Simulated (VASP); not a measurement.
Mg2Si: single point with PBE

Mg2Si:

```
Mg Si
1.0
     0.00000    3.15182    3.15182
     3.15182    0.00000    3.15182
     3.15182    3.15182    0.00000
Mg Si
2 1
Direct
  0.25000 0.25000 0.25000
  0.75000 0.75000 0.75000
  0.00000 0.00000 0.00000
```

```json
{"Program": "VASP 6.6.1", "Task": "single point", "Functional": "PBE", "Potentials or basis": "VASP PAW PBE potentials, release 64 (Mg, Si)", "Cutoff": "600 eV", "k mesh": "9 × 9 × 9", "Occupations": "fermi-dirac, width 0.05 eV", "Spin": "no spin polarisation"}
```

- Pressure: 1.5 GPa
- Band gap on the k mesh: 0.26 eV (least direct gap 2.01 eV)

Levels at points of the mesh, in eV from the valence-band top:
| k point | band 1 | band 2 | band 3 | band 4 | band 5 | band 6 | band 7 | band 8 | band 9 |
| --- | --- | --- | --- | --- | --- | --- | --- | --- | --- |
| (0.00, 0.00, 0.00) | -9.21 | 0.00 | 0.00 | 0.00 | 2.01 | 2.60 | 2.60 | 2.60 | 5.67 |

Wall time 17 s on 1 thread of Intel(R) Xeon(R) Platinum 8375C CPU @ 2.90GHz (Ice Lake), with other jobs on the host, peak memory 0.21 GiB.

Caveat: semilocal functionals underestimate gaps, and a narrow one can read as zero; an odd mesh through Γ misses points on the zone boundary, where band edges can lie.
